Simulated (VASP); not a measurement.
# CaPb (P4/mmm) in VASP: single point with LDA

Aim: the single point of CaPb with LDA.

Everything below comes from runs of VASP 6.6.1. Logs are shortened: lines on timing, memory, paths and dates and some standing lists are left out, and cuts for length are marked.

## (1) The cell of the first run

Symmetry: P4/mmm, No. 123, tetragonal system. The conventional cell has a = 3.567 Å, b = 3.567 Å, c = 4.628 Å, α = 90.00°, β = 90.00°, γ = 90.00°. Ca (site symmetry 4/mmm) has 8 Pb at 3.42 Å and 6 Ca at 3.57 to 4.63 Å within 4.7 Å. Pb (site symmetry 4/mmm) has 8 Ca at 3.42 Å and 6 Pb at 3.57 to 4.63 Å within 4.7 Å.

## (2) Single point, LDA

Contents of INCAR:

```
SYSTEM = CaPb
PREC     = Accurate       ! precision mode
ENCUT    = 500            ! plane-wave cutoff, eV
EDIFF    = 1E-6           ! SCF threshold, eV
ISMEAR   = -1             ! smearing method
SIGMA    = 0.0544         ! smearing width, eV
LREAL    = .FALSE.        ! projectors in reciprocal space
LASPH    = .TRUE.         ! aspherical terms in the spheres
NELM     = 120            ! most SCF steps
ALGO     = Normal         ! electronic algorithm
ISIF     = 2              ! what is computed and relaxed
LWAVE    = .FALSE.        ! write WAVECAR
LCHARG   = .TRUE.         ! write CHGCAR
LELF     = .TRUE.         ! ELF
LVHAR    = .TRUE.       
NBANDS   = 19             ! bands
GGA_COMPAT= .FALSE.
```

Contents of KPOINTS:

```
regular mesh
0
G
  8 8 6
  0 0 0
```

Contents of POSCAR:

```
CaPb
1.0
    3.5666355947      0.0000000000      0.0000000000
    0.0000000000      3.5666355947      0.0000000000
    0.0000000000      0.0000000000      4.6275118900
Ca Pb
1 1
Direct
    0.0000000000      0.0000000000      0.0000000000
    0.5000000000      0.5000000000      0.5000000000
```

Potentials or basis: VASP PAW LDA potentials, release 64 (Ca_sv, Pb_d).

Launch:

```bash
> cat potpaw_LDA.64/Ca_sv/POTCAR potpaw_LDA.64/Pb_d/POTCAR > POTCAR
> mpirun -np 1 vasp_std > vasp.out
```

OUTCAR:

```text
SYSTEM = CaPb
   PREC = Accurate
   ENCUT = 500
   EDIFF = 1E-6
   ISMEAR = -1
   LREAL = .FALSE.
   LASPH = .TRUE.
   NELM = 120
   ISIF = 2

 ion  position               nearest neighbor table
   1  0.000  0.000  0.000-   2 3.42   2 3.42   2 3.42   2 3.42   2 3.42   2 3.42   2 3.42   2 3.42

   2  0.500  0.500  0.500-   1 3.42   1 3.42   1 3.42   1 3.42   1 3.42   1 3.42   1 3.42   1 3.42

  LATTYP: Found a simple tetragonal cell.
 ALAT       =     3.5666355947
 C/A-ratio  =     1.2974445432

  Lattice vectors:

 A1 = (   3.5666355947,   0.0000000000,   0.0000000000)
 A2 = (   0.0000000000,   3.5666355947,   0.0000000000)
 A3 = (   0.0000000000,   0.0000000000,   4.6275118900)

Analysis of symmetry for initial positions (statically):
=====================================================================
 Subroutine PRICEL returns:
 Original cell was already a primitive cell.

 Routine SETGRP: Setting up the symmetry group for a
 simple tetragonal supercell.

 Subroutine GETGRP returns: Found 16 space group operations
 (whereof 16 operations were pure point group operations)
 out of a pool of 16 trial point group operations.

The static configuration has the point symmetry D_4h.

Analysis of symmetry for dynamics (positions and initial velocities):
=====================================================================
 Subroutine PRICEL returns:
 Original cell was already a primitive cell.

 Routine SETGRP: Setting up the symmetry group for a
 simple tetragonal supercell.

 Subroutine GETGRP returns: Found 16 space group operations
 (whereof 16 operations were pure point group operations)
 out of a pool of 16 trial point group operations.

The dynamic configuration has the point symmetry D_4h.

 Subroutine INISYM returns: Found 16 space group operations
 (whereof 16 operations are pure point group operations),
 and found     1 'primitive' translations

----------------------------------------------------------------------------------------

                                     Primitive cell

  volume of cell :      58.8661

  direct lattice vectors                    reciprocal lattice vectors
     3.566635595  0.000000000  0.000000000     0.280376274  0.000000000  0.000000000
     0.000000000  3.566635595  0.000000000     0.000000000  0.280376274  0.000000000
     0.000000000  0.000000000  4.627511890     0.000000000  0.000000000  0.216098850

  length of vectors
     3.566635595  3.566635595  4.627511890     0.280376274  0.280376274  0.216098850

  position of ions in fractional coordinates (direct lattice)
     0.000000000  0.000000000  0.000000000
[... 78 lines left out ...]
   EDIFF  = 0.1E-05   stopping-criterion for ELM
   LREAL  =      F    real-space projection
   EDIFFG = 0.1E-04   stopping-criterion for IOM
   NSW    =      0    number of steps for IOM
   IBRION =     -1    ionic relax: 0-MD 1-quasi-New 2-CG
   NFREE  =      0    steps in history (QN), initial steepest desc. (CG)
   ISIF   =      2    stress and relaxation
   ISYM   =      2    0-nonsym 1-usesym 2-fastsym
   POTIM  = 0.5000    time-step for ionic-motion
   TEBEG  =    0.0;   TEEND  =   0.0 temperature during run
   PSTRESS=    0.0 pullay stress
   NELECT =      24.0000    total number of electrons
   NUPDOWN=      -1.0000    fix difference up-down
   EMIN   =  10.00;   EMAX   =-10.00  energy-range for DOS
   EFERMI =   0.00;   METHOD = LEGACY
   ISMEAR =    -1;   SIGMA  =   0.05  broadening in eV -4-tet -1-fermi 0-gaus
   EFERMI_NEDOS =   21; number of points for ismear=-14 and -15
   IALGO  =     38    algorithm
   IMIX   =      4    mixing-type and parameters
     AMIX     =   0.40;   BMIX     =  1.00
     AMIX_MAG =   1.60;   BMIX_MAG =  1.00
  volume/ion in A,a.u.               =      29.43       198.62
  Fermi-wavevector in a.u.,A,eV,Ry     =   1.213920  2.293977 20.049585  1.473603
  Thomas-Fermi vector in A             =   2.349357
   LORBIT       =      0    0 simple, 1 ext, 2 COOP (PROOUT), +10 PAW based schemes
   GGA     = CA    functional components
   LHFCALC =     F    Hartree Fock is set to
   AEXX    =    0.0000 exact exchange contribution
   IVDW    =     0    specifies the selected vdW correction
   LEPSILON=     F    determine dielectric tensor
   LRPA    =     F    only Hartree local field effects (RPA)
 non-spin polarized calculation
  energy-cutoff  :      500.00
  volume of cell :       58.87
 maximum number of plane-waves:      1514
 NGX is ok and might be reduce to    28

 number of electron      24.0000004 magnetization

 Free energy of the ion-electron system (eV)
  ---------------------------------------------------
  ext. energy  EPLUGINS =         0.00000000
  ---------------------------------------------------
  free energy    TOTEN  =        -7.69977241 eV

  energy without entropy =       -7.69199174  energy(sigma->0) =       -7.69588208

 E-fermi :   5.2664     XC(G=0):  -9.8792

 val. band max:        5.2497595512   @ k =   0.3750   0.2500   0.0000
 cond. band min:       5.2830754157   @ k =   0.3750   0.2500   0.0000
 fundamental gap:      0.0333158646
 Fermi energy:         5.2664350468

 k-point     1 :       0.0000    0.0000    0.0000
  band No.  band energies     occupation
      1     -35.8057      2.00000
      2     -17.0936      2.00000
      3     -17.0487      2.00000
      4     -17.0487      2.00000
      5     -11.4521      2.00000
      6     -11.2887      2.00000
[... 505 lines left out ...]
      6     -11.3053      2.00000
[... 11 lines left out ...]
     18      10.9348      0.00000
     19      10.9581      0.00000

 [... further k-points ...]

------------------------ aborting loop because EDIFF is reached ----------------------------------------

  FORCE on cell =-STRESS in cart. coord.  units (eV):
  Direction    XX          YY          ZZ          XY          YZ          ZX
  --------------------------------------------------------------------------------------
  -------------------------------------------------------------------------------------
  Total       -1.0088692     -1.0088692     -1.1883207      0.0000000      0.0000000      0.0000000
  in kB      -27.4587291    -27.4587291    -32.3429209      0.0000000      0.0000000      0.0000000
  external PRESSURE =     -29.0867930 kB  Pullay stress =       0.0000000 kB

 VOLUME and BASIS-vectors are now :
 -----------------------------------------------------------------------------
  energy-cutoff  :      500.00
  volume of cell :       58.87
      direct lattice vectors                 reciprocal lattice vectors
     3.566635595  0.000000000  0.000000000     0.280376274  0.000000000  0.000000000
     0.000000000  3.566635595  0.000000000     0.000000000  0.280376274  0.000000000
     0.000000000  0.000000000  4.627511890     0.000000000  0.000000000  0.216098850

 POSITION                                       TOTAL-FORCE (eV/Angst)
 -----------------------------------------------------------------------------------
      0.00000      0.00000      0.00000         0.000000      0.000000      0.000000
      1.78332      1.78332      2.31376         0.000000      0.000000      0.000000
 -----------------------------------------------------------------------------------
    total drift:                                0.000000      0.000000      0.000000

  FREE ENERGIE OF THE ION-ELECTRON SYSTEM (eV)
  ---------------------------------------------------
  free  energy   TOTEN  =        -7.6997724111 eV

  energy  without entropy=       -7.6919917393  energy(sigma->0) =       -7.69588208
```

stdout:

```text
POSCAR found type information on POSCAR CaPb
 POSCAR found :  2 types and       2 ions
 scaLAPACK will be used
 LDA part: xc-table for (Slater(with rela. corr.)+CA(PZ))
 , standard interpolation
 POSCAR, INCAR and KPOINTS ok, starting setup
 FFT: planning ... GRIDC
 FFT: planning ... GRID_SOFT
 FFT: planning ... GRID
 WAVECAR not read
 entering main loop
```

Run time: 34 s. Hardware: 1 thread of Intel Xeon Platinum 8375C at 2.90GHz (Ice Lake), shared host; peak memory 0.19 GiB.

What came out:

| Item | Value |
| --- | --- |
| Free energy | -7.6998 eV |
| Pressure | -2.9 GPa |
| Band gap on the k mesh | zero (bands 12 and 13 overlap by 2.84 eV) |

Levels at points of the mesh, in eV from the Fermi level:
```tsv
k point	band 8	band 9	band 10	band 11	band 12	band 13	band 14	band 15	band 16	band 17
(0.00, 0.00, 0.00)	-16.49	-16.49	-10.00	-0.66	-0.09	1.09	3.31	3.31	3.70	3.70
(0.50, 0.00, 0.00)	-16.48	-16.42	-8.26	-3.88	-0.69	1.32	2.30	3.57	3.82	5.05
(0.50, 0.50, 0.00)	-16.43	-16.37	-6.98	-1.77	-1.77	1.16	1.92	2.05	2.05	2.49
(0.00, 0.00, 0.50)	-16.48	-16.48	-9.42	-4.20	1.15	1.94	1.94	2.69	4.32	6.62
(0.50, 0.00, 0.50)	-16.48	-16.40	-8.16	-2.83	-1.80	0.14	3.10	3.40	3.50	3.63
(0.50, 0.50, 0.50)	-16.40	-16.37	-6.52	-2.14	-2.14	-1.68	3.35	3.39	3.39	3.59
```

Caveat: spin-orbit coupling is left out, which moves the levels of the heavy elements.

The gap in the log of VASP goes by the Fermi energy; the results here count the filled bands.